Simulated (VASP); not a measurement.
# LiSi16C16 (a cell with a defect) in VASP: settings compared, part 2 of 2

VASP 6.6.1.

## 3. Single point, LDA

The input, INCAR:

```
SYSTEM = LiSi16C16
  PREC = Accurate
  ENCUT = 650
  EDIFF = 1E-6
  ISMEAR = -1
  SIGMA = 0.01
  LREAL = Auto
  LASPH = .True.
  NELM = 120
  ALGO = Normal
  ISIF = 2
  LWAVE = .False.
  LCHARG = .False.
  NELECT = 130.0
  NBANDS = 88
  GGA_COMPAT = .False.
```

The input, KPOINTS:

```
Automatic mesh
0
Gamma
  1 1 1
  0.25 0.25 0.25
```

The input, POSCAR:

```
LiSi16C16
1.0
   -4.3797050000      4.3797050000     -4.3797050000
    4.3797050000      4.3797050000      4.3797050000
    4.3797050000     -4.3797050000     -4.3797050000
Si C Li
16 16 1
Direct
   -0.0002896300     -0.0021849800      0.7520665500
   -0.0002898700      0.2491759900      0.5195181700
   -0.0002924800      0.5181378600      0.2505601200
   -0.0002904900      0.7506855100     -0.0007994600
    0.2510716900      0.0020447200      0.5019218400
    0.2686686300      0.2491776400      0.2505626800
    0.2510694000      0.5005366500      0.0034274900
    0.2468435100      0.7476706800      0.7490542300
    0.5012156600     -0.0021845500      0.2505601300
    0.5012151100      0.2491760500     -0.0007994300
    0.4982048200      0.4963107000      0.7490560000
    0.4982033900      0.7476699200      0.4976946700
    0.7307546500     -0.0197780400     -0.0183922300
    0.7483489600      0.2491762800      0.7520666600
    0.7525764300      0.5005369600      0.5019210900
    0.7483481300      0.7506825200      0.2505606200
   -0.0002880500      0.0014304100      0.0028196200
   -0.0002906500      0.2491733800      0.7591641100
   -0.0002888800      0.4969207000      0.4983047800
   -0.0002902100      0.7577819700      0.2505636300
    0.2497119200     -0.0008222100      0.7505632500
    0.2474528200      0.2491779000      0.4983058000
    0.2474533000      0.4969179800      0.2505612500
    0.2497098900      0.7491735900      0.0005598700
    0.4997072000     -0.0008265400      0.5005594800
    0.5083120500      0.2491755100      0.2505607800
    0.4997124200      0.4991765500      0.0005621400
    0.4911111000      0.7405760700      0.7419604900
    0.7519664300      0.0014346900      0.2505635300
    0.7519693600      0.2491770800      0.0028205300
    0.7497084200      0.4991718400      0.7505587000
    0.7497104100      0.7491768400      0.5005619800
   -0.0002848400      0.2491924200      0.2505659000
```

Potentials or basis: VASP PAW LDA potentials, release 64 (Si, C, Li_sv).

Run with:

```bash
cat potpaw_LDA.64/Si/POTCAR potpaw_LDA.64/C/POTCAR potpaw_LDA.64/Li_sv/POTCAR > POTCAR
mpirun -np 1 vasp_std > vasp.out
```

OUTCAR:

```text
SYSTEM = LiSi16C16
   PREC = Accurate
   ENCUT = 650
   EDIFF = 1E-6
   ISMEAR = -1
   LREAL = Auto
   LASPH = .True.
   NELM = 120
   ISIF = 2
   NELECT = 130.0

 ion  position               nearest neighbor table
   1  1.000  0.998  0.752-  18 1.89  17 1.89  32 1.90  21 1.90   2 3.00   4 3.06   8 3.08  15 3.08
                             6 3.09  13 3.09  10 3.11  16 3.11   5 3.11  12 3.11   7 3.11  14 3.11
   2  1.000  0.249  0.520-  18 1.82  22 1.94  29 1.94  19 1.94  33 2.04   7 3.00   1 3.00  14 3.00
                             5 3.09  16 3.09   9 3.09  11 3.09  15 3.09   8 3.09
   3  1.000  0.518  0.251-  20 1.82  30 1.94  19 1.94  23 1.94  33 2.04  16 3.00   5 3.00   4 3.00
                            15 3.09  10 3.09  14 3.09   8 3.09   7 3.09  12 3.09
[... 365 lines left out ...]

 VOLUME and BASIS-vectors are now :
 -----------------------------------------------------------------------------
  energy-cutoff  :      650.00
  volume of cell :      336.04
      direct lattice vectors                 reciprocal lattice vectors
    -4.379705000  4.379705000 -4.379705000     0.000000000  0.114162940 -0.114162940
     4.379705000  4.379705000  4.379705000     0.114162940  0.114162940  0.000000000
     4.379705000 -4.379705000 -4.379705000     0.114162940  0.000000000 -0.114162940

 POSITION                                       TOTAL-FORCE (eV/Angst)
 -----------------------------------------------------------------------------------
      3.28553      5.45474     -3.30213         0.013171      0.003441      0.004379
     -1.01178      3.19442     -5.56245        -0.033724      0.033143      0.032574
     -1.01175      5.55034     -3.20651        -0.037157     -0.037157     -0.036060
      3.28555      3.29001     -5.46686         0.013633     -0.006397     -0.006527
      1.10760     -1.08969     -3.28893        -0.006891     -0.006891      0.013817
      1.01203      1.17062     -1.18276         0.033143     -0.033724      0.032574
[... 25 lines left out ...]
      2.18998      4.37237     -2.19465        -0.000819     -0.000715     -0.000771
     -2.18966      4.37244     -4.38447         0.008109      0.008109      0.017067
 -----------------------------------------------------------------------------------
    total drift:                               -0.004981      0.025793      0.014705

  FREE ENERGIE OF THE ION-ELECTRON SYSTEM (eV)
  ---------------------------------------------------
  free  energy   TOTEN  =      -273.4680024583 eV

  energy  without entropy=     -273.4680024583  energy(sigma->0) =     -273.46800246
```

OSZICAR:

```text
N       E                     dE             d eps       ncg     rms          rms(c)
DAV:   1     0.450627900122E+03    0.45063E+03   -0.66956E+04   176   0.161E+03
DAV:   2    -0.248439053274E+03   -0.69907E+03   -0.64994E+03   208   0.266E+02
DAV:   3    -0.303557700811E+03   -0.55119E+02   -0.54567E+02   232   0.697E+01
DAV:   4    -0.305864982014E+03   -0.23073E+01   -0.22959E+01   256   0.130E+01
DAV:   5    -0.305920810788E+03   -0.55829E-01   -0.55809E-01   232   0.182E+00    0.357E+01
DAV:   6    -0.274928230534E+03    0.30993E+02   -0.10382E+02   200   0.235E+01    0.163E+01
DAV:   7    -0.273815496232E+03    0.11127E+01   -0.92516E+00   216   0.779E+00    0.673E+00
DAV:   8    -0.273513401090E+03    0.30210E+00   -0.70553E-01   200   0.225E+00    0.219E+00
DAV:   9    -0.273467581952E+03    0.45819E-01   -0.10611E-01   208   0.921E-01    0.331E-01
DAV:  10    -0.273467981184E+03   -0.39923E-03   -0.96519E-03   208   0.296E-01    0.205E-01
DAV:  11    -0.273468014924E+03   -0.33740E-04   -0.49485E-04   232   0.745E-02    0.121E-01
DAV:  12    -0.273468005096E+03    0.98281E-05   -0.23890E-04   200   0.455E-02    0.341E-02
DAV:  13    -0.273468003688E+03    0.14080E-05   -0.27824E-05   200   0.178E-02    0.153E-02
DAV:  14    -0.273468002475E+03    0.12124E-05   -0.91266E-06   216   0.888E-03    0.479E-03
DAV:  15    -0.273468002458E+03    0.17035E-07   -0.14536E-06   136   0.382E-03
   1 F= -.27346800E+03 E0= -.27346800E+03  d E =-.195142E-12
```

It took 93 s on 1 thread of Intel Xeon (Emerald Rapids), shared host; peak memory 0.43 GiB.

Results:

```
Free energy   : -273.4680 eV
Largest force : 0.064 eV/Å
```

Forces on the atoms (eV/Å):
```
Si   0.013  0.003  0.004
Si  -0.034  0.033  0.033
Si  -0.037 -0.037 -0.036
Si   0.014 -0.006 -0.007
Si  -0.007 -0.007  0.014
Si   0.033 -0.034  0.033
Si  -0.005 -0.012  0.006
Si  -0.011  0.007 -0.006
Si   0.003  0.013  0.004
Si   0.007 -0.005 -0.013
Si   0.004  0.004  0.011
Si   0.007 -0.011 -0.006
Si   0.033  0.033 -0.035
Si  -0.005  0.007 -0.013
Si  -0.012 -0.005  0.006
Si  -0.006  0.014 -0.007
C    0.006  0.000  0.000
C   -0.026  0.025  0.025
C   -0.006  0.000  0.000
C   -0.025 -0.025 -0.025
C   -0.001 -0.001 -0.001
C   -0.001 -0.001  0.006
C    0.000 -0.006  0.000
C   -0.001 -0.001 -0.001
C   -0.001 -0.001 -0.001
C    0.025 -0.026  0.025
C   -0.001 -0.001 -0.001
C    0.025  0.025 -0.026
C    0.000  0.006  0.000
C    0.000  0.000 -0.006
C   -0.001 -0.001 -0.001
C   -0.001 -0.001 -0.001
Li   0.008  0.008  0.017
```

Levels at points of the mesh, in eV from the Fermi level:
```tsv
k point	band 62	band 63	band 64	band 65	band 66	band 67	band 68	band 69
(0.25, 0.25, 0.25)	-0.32	-0.32	-0.30	-0.30	3.60	3.60	3.60	3.70
```

Caveat: the k points lie up to 1.01 Å⁻¹ apart, too coarse for converged energies, forces and pressures; the cell carries a net charge on a neutralising background, which shifts energy and pressure; the cell is charged against a uniform background, so pressure and absolute levels hang on convention.

## 4. Single point, r2SCAN

The input, POSCAR:

```
LiSi16C16
1.0
   -4.3797050000      4.3797050000     -4.3797050000
    4.3797050000      4.3797050000      4.3797050000
    4.3797050000     -4.3797050000     -4.3797050000
Si C Li
16 16 1
Direct
   -0.0002904500      0.0009708600      0.7488935900
   -0.0002899000      0.2480908100      0.5017398100
   -0.0002954100      0.4994720800      0.2691874100
   -0.0002859100      0.7684444200      0.0002503300
    0.2468574400     -0.0020192700      0.4987708700
    0.2510728200      0.2523465800      0.2516334700
    0.2686509200      0.4994753200      0.0002473800
    0.2510843600      0.7508306100      0.7531020700
    0.4982071700     -0.0020281000      0.2474035800
    0.5011974300      0.2480928100      0.0002561500
    0.5011998800      0.4994763400      0.7488950100
    0.4982214100      0.7466112000      0.4987752100
    0.7483290100      0.0009522000      0.0002408300
    0.7307813700      0.2305363800      0.7313299200
    0.7483605300      0.4994947600      0.5017656700
    0.7525577300      0.7508359100      0.2516038600
   -0.0002894700      0.0080868600      0.0002636200
   -0.0002917000      0.2517462100      0.7525280200
   -0.0002859600      0.4994660100      0.5088344400
   -0.0002931300      0.7472132500      0.2479761300
    0.2497085900     -0.0005295000      0.7502701700
    0.2497034800      0.2494665000      0.5002578000
    0.2474487300      0.4994760400      0.2479835800
    0.2474360700      0.7472145700      0.0002503900
    0.4911324300     -0.0091145800      0.4916927600
    0.4997102700      0.2494820400      0.2502728700
    0.5082966300      0.4994598200      0.0002610400
    0.4997160200      0.7494669700      0.7502521300
    0.7496869700     -0.0005311600      0.2502480500
    0.7519844400      0.2517494500      0.0002678400
    0.7519839000      0.4994829400      0.7525276600
    0.7497214300      0.7494874600      0.5002560100
   -0.0002900500      0.4995174100      0.0002463900
```

The input, INCAR.step1:

```
PREC = Accurate
ENCUT = 720
ISMEAR = -1
SIGMA = 0.01
LREAL = Auto
LASPH = T
NELM = 120
NBANDS = 88
NELECT = 130.0
GGA = PE
ALGO = Normal
EDIFF = 1E-5
LWAVE = T
LCHARG = F
GGA_COMPAT = F
```

The input, INCAR.step2:

```
PREC = Accurate
ENCUT = 720
EDIFF = 1E-6
ISMEAR = -1
SIGMA = 0.01
LREAL = Auto
LASPH = T
NELM = 120
ALGO = Normal
ISIF = 2
LWAVE = F
LCHARG = F
METAGGA = R2SCAN
LMIXTAU = T
NBANDS = 88
NELECT = 130.0
ISTART = 1
GGA_COMPAT = F
```

KPOINTS is that of step 3.

Potentials or basis: VASP PAW PBE potentials, release 64 (Si, C, Li_sv).

Run with:

```bash
cat potpaw_PBE.64/Si/POTCAR potpaw_PBE.64/C/POTCAR potpaw_PBE.64/Li_sv/POTCAR > POTCAR
cp INCAR.step1 INCAR
mpirun -np 1 vasp_std > vasp.out
cp INCAR.step2 INCAR
mpirun -np 1 vasp_std > vasp.out
```

Wall time 7.1 min (1 thread of Intel Xeon (Emerald Rapids), shared host); peak memory 0.79 GiB.

Results (log left out):

| Property | Result |
| --- | --- |
| Free energy | -316.6633 eV |
| Largest force | 0.087 eV/Å |

Forces in eV/Å, atoms in the order of the input:
```
Si   0.016 -0.006 -0.006
Si   0.018  0.004  0.008
Si   0.024 -0.025 -0.025
Si   0.025  0.022  0.024
Si  -0.016  0.004 -0.006
Si  -0.008 -0.006  0.015
Si  -0.024  0.022 -0.025
Si  -0.004 -0.018  0.006
Si   0.007 -0.015 -0.005
Si   0.008  0.015  0.005
Si   0.004 -0.007 -0.017
Si   0.004  0.007  0.017
Si  -0.003  0.016 -0.007
Si  -0.024 -0.026  0.026
Si  -0.008  0.003 -0.015
Si  -0.015 -0.007  0.004
C   -0.050 -0.051 -0.049
C   -0.075  0.000  0.000
C   -0.048  0.048  0.048
C    0.074 -0.001 -0.001
C   -0.002  0.000  0.001
C    0.000  0.000 -0.001
C    0.002 -0.001 -0.073
C   -0.001  0.073 -0.001
C    0.048  0.048 -0.048
C   -0.001 -0.001  0.000
C    0.049 -0.049  0.051
C    0.001 -0.002  0.000
C   -0.002  0.000 -0.001
C   -0.002 -0.075  0.001
C    0.001 -0.001  0.074
C    0.000 -0.002  0.000
Li   0.003  0.030  0.004
```

Levels at points of the mesh, in eV from the Fermi level:
```tsv
k point	band 61	band 62	band 63	band 64	band 65	band 66	band 67	band 68	band 69	band 70
(0.25, 0.25, 0.25)	-0.28	-0.28	-0.28	-0.26	-0.26	4.21	4.21	4.21	4.30	4.30
```

Caveat: the k points lie up to 1.01 Å⁻¹ apart, too coarse for converged energies, forces and pressures; the cell carries a net charge on a neutralising background, which shifts energy and pressure; the cell is charged against a uniform background, so pressure and absolute levels hang on convention; the PAW data sets were made with another functional, which shifts forces and pressure a little.
